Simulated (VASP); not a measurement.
# BiP in VASP: a series of runs

BiP is run at these levels: PBEsol, PBEsol+D3(BJ); tasks: single point.

Program: VASP 6.6.1. These are calculated values, not measurements. Logs are shortened: lines on timing, memory, paths and dates and some standing lists are left out, and cuts for length are marked.

## (1) The cell of the first run

It takes space group P-6m2 (No. 187, hexagonal). Conventional cell: a = 3.817 Å, b = 3.817 Å, c = 3.733 Å, α = 90.00°, β = 90.00°, γ = 120.00°. Within 3.9 Å of Bi (site symmetry -6m2) lie 6 P at 2.89 Å and 8 Bi at 3.73 to 3.82 Å. P (site symmetry -6m2) has 6 Bi at 2.89 Å and 8 P at 3.73 to 3.82 Å within 3.9 Å.

## (2) Single point, PBEsol (23.55 Å³/atom)

Contents of INCAR:

```
ALGO = Normal
EDIFF = 1E-6
ENCUT = 520
GGA = PS
ISIF = 2
ISMEAR = 0
LASPH = T
LCHARG = F
LREAL = F
LWAVE = F
NBANDS = 17
NELM = 80
PREC = Accurate
SIGMA = 0.05
```

Contents of KPOINTS:

```
k-points
0
Gamma
  10 10 8
```

Contents of POSCAR:

```
BiP
1.0
    3.8174099530      0.0000000000      0.0000000000
   -1.9087049765      3.3059739960      0.0000000000
    0.0000000000      0.0000000000      3.7326639916
Bi P
1 1
Direct
    0.0000000000      0.0000000000      0.0000000000
    0.6666666667      0.3333333333      0.5000000000
```

Potentials or basis: VASP PAW PBE potentials, release 64 (Bi_d, P).

Started as:

```sh
$ cat potpaw_PBE.64/Bi_d/POTCAR potpaw_PBE.64/P/POTCAR > POTCAR
$ mpirun -np 1 vasp_std > vasp.out
```

OUTCAR:

```text
EDIFF = 1E-6
   ENCUT = 520
   GGA = PS
   ISIF = 2
   ISMEAR = 0
   LASPH = T
   LREAL = F
   NELM = 80
   PREC = Accurate

 ion  position               nearest neighbor table
   1  0.000  0.000  0.000-   2 2.89   2 2.89   2 2.89   2 2.89   2 2.89   2 2.89
   2  0.667  0.333  0.500-   1 2.89   1 2.89   1 2.89   1 2.89   1 2.89   1 2.89

  LATTYP: Found a hexagonal cell.
 ALAT       =     3.8174099530
 C/A-ratio  =     0.9778001413

  Lattice vectors:

 A1 = (   3.8174099530,   0.0000000000,   0.0000000000)
 A2 = (  -1.9087049765,   3.3059739960,   0.0000000000)
 A3 = (   0.0000000000,   0.0000000000,   3.7326639916)

Analysis of symmetry for initial positions (statically):
=====================================================================
 Subroutine PRICEL returns:
 Original cell was already a primitive cell.

 Routine SETGRP: Setting up the symmetry group for a
 hexagonal supercell.

 Subroutine GETGRP returns: Found 12 space group operations
 (whereof 12 operations were pure point group operations)
 out of a pool of 24 trial point group operations.

The static configuration has the point symmetry D_3h.

Analysis of symmetry for dynamics (positions and initial velocities):
=====================================================================
 Subroutine PRICEL returns:
 Original cell was already a primitive cell.

 Routine SETGRP: Setting up the symmetry group for a
 hexagonal supercell.

 Subroutine GETGRP returns: Found 12 space group operations
 (whereof 12 operations were pure point group operations)
 out of a pool of 24 trial point group operations.

The dynamic configuration has the point symmetry D_3h.

 Subroutine INISYM returns: Found 12 space group operations
 (whereof 12 operations are pure point group operations),
 and found     1 'primitive' translations

----------------------------------------------------------------------------------------

                                     Primitive cell

  volume of cell :      47.1072

  direct lattice vectors                    reciprocal lattice vectors
     3.817409953  0.000000000  0.000000000     0.261957718  0.151241359  0.000000000
    -1.908704976  3.305973996  0.000000000     0.000000000  0.302482718  0.000000000
     0.000000000  0.000000000  3.732663992     0.000000000  0.000000000  0.267905175

  length of vectors
     3.817409953  3.817409953  3.732663992     0.302482718  0.302482718  0.267905175

  position of ions in fractional coordinates (direct lattice)
     0.000000000  0.000000000  0.000000000
     0.666666667  0.333333333  0.500000000

  ion indices of the primitive-cell ions
   primitive index   ion index
                 1           1
                 2           2

----------------------------------------------------------------------------------------

 KPOINTS: k-points

Automatic generation of k-mesh.
 Grid dimensions read from file:
 generate k-points for:   10   10    8

 Generating k-lattice:

  Cartesian coordinates                     Fractional coordinates (reciprocal lattice)
     0.026195772  0.015124136  0.000000000     0.100000000  0.000000000  0.000000000
     0.000000000  0.030248272  0.000000000     0.000000000  0.100000000  0.000000000
     0.000000000  0.000000000  0.033488147     0.000000000  0.000000000  0.125000000

  Length of vectors
     0.030248272  0.030248272  0.033488147

  Shift w.r.t. Gamma in fractional coordinates (k-lattice)
     0.000000000  0.000000000  0.000000000

 Subroutine IBZKPT returns following result:
 ===========================================

 Found     70 irreducible k-points:

 Following reciprocal coordinates:
            Coordinates               Weight
  0.000000  0.000000  0.000000      1.000000
  0.100000 -0.000000  0.000000      6.000000
  0.200000 -0.000000  0.000000      6.000000
  0.300000  0.000000  0.000000      6.000000
  0.400000 -0.000000  0.000000      6.000000
  0.500000 -0.000000  0.000000      3.000000
[... 16 lines left out ...]
  0.300000  0.100000  0.125000     24.000000
  0.400000  0.100000  0.125000     24.000000
 [... further k-points ...]
   k-points           NKPTS =     70   k-points in BZ     NKDIM =     70   number of bands    NBANDS=     17
   number of dos      NEDOS =    301   number of ions     NIONS =      2
   total plane-waves  NPLWV =  21952
   dimension x,y,z NGX =    28 NGY =   28 NGZ =   28
   dimension x,y,z NGXF=    56 NGYF=   56 NGZF=   56
   ions per type =               1   1
   NGX,Y,Z   is equivalent  to a cutoff of  12.19, 12.19, 12.47 a.u.
   NGXF,Y,Z  is equivalent  to a cutoff of  24.39, 24.39, 24.94 a.u.
 SYSTEM =  unknown system
   PREC   = accura    normal or accurate (medium, high low for compatibility)
   ISTART =      0    job   : 0-new  1-cont  2-samecut
   ICHARG =      2    charge: 1-file 2-atom 10-const
   ISPIN  =      1    spin polarized calculation?
   LNONCOLLINEAR =      F non collinear calculations
   LSORBIT =      F    spin-orbit coupling
   LASPH  =      T    aspherical Exc in radial PAW
   ENCUT  =  520.0 eV  38.22 Ry    6.18 a.u.   7.10  7.10  6.94*2*pi/ulx,y,z
   NELM   =     80;   NELMIN=  2; NELMDL= -5     # of ELM steps
   EDIFF  = 0.1E-05   stopping-criterion for ELM
   LREAL  =      F    real-space projection
   EDIFFG = 0.1E-04   stopping-criterion for IOM
   NSW    =      0    number of steps for IOM
   IBRION =     -1    ionic relax: 0-MD 1-quasi-New 2-CG
   NFREE  =      0    steps in history (QN), initial steepest desc. (CG)
   ISIF   =      2    stress and relaxation
   ISYM   =      2    0-nonsym 1-usesym 2-fastsym
   POTIM  = 0.5000    time-step for ionic-motion
   TEBEG  =    0.0;   TEEND  =   0.0 temperature during run
   PSTRESS=    0.0 pullay stress
   NELECT =      20.0000    total number of electrons
   NUPDOWN=      -1.0000    fix difference up-down
   EMIN   =  10.00;   EMAX   =-10.00  energy-range for DOS
   EFERMI =   0.00;   METHOD = LEGACY
   ISMEAR =     0;   SIGMA  =   0.05  broadening in eV -4-tet -1-fermi 0-gaus
   EFERMI_NEDOS =   21; number of points for ismear=-14 and -15
   IALGO  =     38    algorithm
   IMIX   =      4    mixing-type and parameters
     AMIX     =   0.40;   BMIX     =  1.00
     AMIX_MAG =   1.60;   BMIX_MAG =  1.00
  volume/ion in A,a.u.               =      23.55       158.95
  Fermi-wavevector in a.u.,A,eV,Ry     =   1.230427  2.325170 20.598542  1.513950
  Thomas-Fermi vector in A             =   2.365276
   LORBIT       =      0    0 simple, 1 ext, 2 COOP (PROOUT), +10 PAW based schemes
   GGA     = PS    functional components
   LHFCALC =     F    Hartree Fock is set to
   AEXX    =    0.0000 exact exchange contribution
   IVDW    =     0    specifies the selected vdW correction
   LEPSILON=     F    determine dielectric tensor
   LRPA    =     F    only Hartree local field effects (RPA)
 non-spin polarized calculation
 Gauss-broadening in eV      SIGMA  =   0.05
  energy-cutoff  :      520.00
  volume of cell :       47.11
 maximum number of plane-waves:      1310
   NGX = 15   NGY = 15   NGZ = 13

 number of electron      20.0000007 magnetization

 Free energy of the ion-electron system (eV)
  ---------------------------------------------------
  ext. energy  EPLUGINS =         0.00000000
  ---------------------------------------------------
  free energy    TOTEN  =        -9.57432814 eV

  energy without entropy =       -9.57277565  energy(sigma->0) =       -9.57355189

 E-fermi :   7.6066     XC(G=0): -10.5769

 val. band max:        7.5803829833   @ k =   0.0000   0.0000   0.3750
 cond. band min:       7.6203487413   @ k =   0.2000   0.1000   0.1250
 fundamental gap:      0.0399657580
 Fermi energy:         7.6066088572

 k-point     1 :       0.0000    0.0000    0.0000
  band No.  band energies     occupation
      1     -15.2381      2.00000
      2     -15.2095      2.00000
      3     -15.2095      2.00000
      4     -15.1480      2.00000
      5     -15.1480      2.00000
      6      -6.5122      2.00000
[... 9 lines left out ...]
     16      18.2872      0.00000
     17      18.3202      0.00000

 k-point     2 :       0.1000   -0.0000    0.0000
  band No.  band energies     occupation
      1     -15.2352      2.00000
      2     -15.2101      2.00000
      3     -15.2032      2.00000
      4     -15.1510      2.00000
      5     -15.1487      2.00000
      6      -6.3877      2.00000
[... 9 lines left out ...]
     16      17.6267      0.00000
     17      18.0660      0.00000

 k-point     3 :       0.2000   -0.0000    0.0000
  band No.  band energies     occupation
      1     -15.2308      2.00000
      2     -15.2087      2.00000
      3     -15.1870      2.00000
      4     -15.1590      2.00000
      5     -15.1506      2.00000
      6      -6.0195      2.00000
[... 9 lines left out ...]
     16      17.6798      0.00000
     17      17.7415      0.00000

 k-point     4 :       0.3000    0.0000    0.0000
  band No.  band energies     occupation
      1     -15.2324      2.00000
      2     -15.2001      2.00000
      3     -15.1688      2.00000
      4     -15.1668      2.00000
      5     -15.1529      2.00000
      6      -5.4312      2.00000
[... 9 lines left out ...]
     16      17.7307      0.00000
     17      17.8966      0.00000
[... 343 lines left out ...]
      1     -15.2190      2.00000
      2     -15.2036      2.00000
      3     -15.1731      2.00000
      4     -15.1698      2.00000
      5     -15.1570      2.00000
      6      -5.4988      2.00000
[... 9 lines left out ...]
     16      17.1832      0.00000
     17      18.2669      0.00000

 k-point    23 :       0.3000    0.1000    0.1250
  band No.  band energies     occupation
      1     -15.2238      2.00000
      2     -15.1899      2.00000
      3     -15.1786      2.00000
      4     -15.1600      2.00000
      5     -15.1572      2.00000
      6      -4.8325      2.00000
[... 9 lines left out ...]
     16      17.7563      0.00000
     17      18.3347      0.00000

 k-point    24 :       0.4000    0.1000    0.1250
  band No.  band energies     occupation
      1     -15.2270      2.00000
      2     -15.1847      2.00000
      3     -15.1796      2.00000
      4     -15.1616      2.00000
      5     -15.1485      2.00000
      6      -4.1599      2.00000
[... 9 lines left out ...]
     16      17.9216      0.00000
     17      18.6067      0.00000

 [... further k-points ...]
[... 5 lines left out ...]
  --------------------------------------------------------------------------------------
  -------------------------------------------------------------------------------------
  Total        0.4282191      0.4282191      0.4187663      0.0000000     -0.0000000      0.0000000
  in kB       14.5642964     14.5642964     14.2427935      0.0000000     -0.0000000      0.0000000
  external PRESSURE =      14.4571288 kB  Pullay stress =       0.0000000 kB

 VOLUME and BASIS-vectors are now :
 -----------------------------------------------------------------------------
  energy-cutoff  :      520.00
  volume of cell :       47.11
      direct lattice vectors                 reciprocal lattice vectors
     3.817409953  0.000000000  0.000000000     0.261957718  0.151241359  0.000000000
    -1.908704976  3.305973996  0.000000000     0.000000000  0.302482718  0.000000000
     0.000000000  0.000000000  3.732663992     0.000000000  0.000000000  0.267905175

 POSITION                                       TOTAL-FORCE (eV/Angst)
 -----------------------------------------------------------------------------------
      0.00000      0.00000      0.00000         0.000000      0.000000      0.000000
      1.90870      1.10199      1.86633        -0.000000     -0.000000      0.000000
 -----------------------------------------------------------------------------------
    total drift:                               -0.000000      0.000000      0.000000

  FREE ENERGIE OF THE ION-ELECTRON SYSTEM (eV)
  ---------------------------------------------------
  free  energy   TOTEN  =        -9.5743281350 eV

  energy  without entropy=       -9.5727756527  energy(sigma->0) =       -9.57355189
```

Wall time 45 s (1 thread of Intel Xeon 8481C, shared host); peak memory 0.19 GiB.

What came out:

```
Free energy            : -9.5743 eV
Pressure               : 1.4 GPa
Band gap on the k mesh : zero (bands 10 and 11 overlap by 3.29 eV)
```

Caveat: the PAW data sets were made with another functional, which shifts forces and pressure a little; spin-orbit coupling is left out, which moves the levels of the heavy elements.

## (3) Single point, PBEsol

This run uses another cell than the first one, of 24.03 Å³/atom.

Contents of INCAR:

```
SYSTEM = BiP
ALGO = Normal
EDIFF = 1E-7
ENCUT = 520
GGA = PS
ISIF = 2
ISMEAR = 0
LASPH = .True.
LCHARG = .False.
LREAL = .False.
LWAVE = .False.
NBANDS = 17
NELM = 100
PREC = Accurate
SIGMA = 0.05
```

Contents of KPOINTS:

```
k-points
0
Gamma
  10 10 8
  0 0 0
```

Contents of POSCAR:

```
BiP
1.0
    3.8503612769      0.0000000000      0.0000000000
   -1.9251806384      3.3345106795      0.0000000000
    0.0000000000      0.0000000000      3.7439277789
Bi P
1 1
Direct
    0.0000000000      0.0000000000      0.0000000000
    0.6666666667      0.3333333333      0.5000000000
```

Potentials or basis: VASP PAW PBE potentials, release 64 (Bi_d, P).

Started as:

```sh
$ cat potpaw_PBE.64/Bi_d/POTCAR potpaw_PBE.64/P/POTCAR > POTCAR
$ mpirun -np 1 vasp_std > vasp.out
```

Wall time 25 s (1 thread of Intel Xeon 6975P-C (Granite Rapids), shared host); peak memory 0.19 GiB.

The run converged. Its results:

```yaml
Free_energy: -9.5789 eV
Pressure: 0.0 GPa
Band_gap_on_the_k_mesh: zero (bands 10 and 11 overlap by 3.09 eV)
```

Levels at points of the mesh, in eV from the Fermi level:
| k point | band 7 | band 8 | band 9 | band 10 | band 11 | band 12 | band 13 | band 14 |
| --- | --- | --- | --- | --- | --- | --- | --- | --- |
| (0.00, 0.00, 0.00) | -5.74 | -2.69 | -1.05 | -1.05 | 2.75 | 2.75 | 3.86 | 6.58 |
| (0.50, 0.00, 0.00) | -9.65 | -2.81 | -2.07 | -0.66 | 1.95 | 2.18 | 4.15 | 5.55 |
| (0.00, 0.00, 0.50) | -10.73 | 0.24 | 0.24 | 0.95 | 1.49 | 2.45 | 2.45 | 7.41 |
| (0.50, 0.00, 0.50) | -9.17 | -5.21 | -4.99 | -0.49 | 0.50 | 2.46 | 2.54 | 9.92 |

Caveat: the PAW data sets were made with another functional, which shifts forces and pressure a little; spin-orbit coupling is left out, which moves the levels of the heavy elements.

(Part 1 of 2 ends here.)

The gap in the log of VASP goes by the Fermi energy; the results here count the filled bands.